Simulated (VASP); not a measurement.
A run of VASP 6.6.1 is set up as follows.

INCAR

```
ALGO = Normal
EDIFF = 1E-6
ENCUT = 500
GGA = PE
GGA_COMPAT = False
ISIF = 2
ISMEAR = 0
LASPH = True
LCHARG = False
LREAL = False
LWAVE = False
NBANDS = 21
NELM = 120
PREC = Accurate
SIGMA = 0.05
```

Contents of KPOINTS:

```
k-points
0
Gamma
  6 6 6
```

Contents of POSCAR:

```
Sn
1.0
    0.0000000000      3.3281859648      3.3281859648
    3.3281859648      0.0000000000      3.3281859648
    3.3281859648      3.3281859648      0.0000000000
Sn
2
Direct
    0.7500000000      0.7500000000      0.7500000000
    0.5000000000      0.5000000000      0.5000000000
```

Potentials or basis: VASP PAW PBE potentials, release 64 (Sn_d).

Command:

```console
$ cat potpaw_PBE.64/Sn_d/POTCAR > POTCAR
$ mpirun -np 1 vasp_std > vasp.out
```

**Question.** What does it give for the band gap on the k mesh?

**Answer.** Zero (bands 14 and 15 overlap by 0.23 eV).

**Question.** What does it give for the pressure?

**Answer.** 0.0 GPa.

Caveat: spin-orbit coupling is left out, which moves the levels of the heavy elements.

The PBE single point behind this (2 atoms in its input) took 19 s on one MPI rank of Intel Xeon 8481C. The host was shared with other jobs.
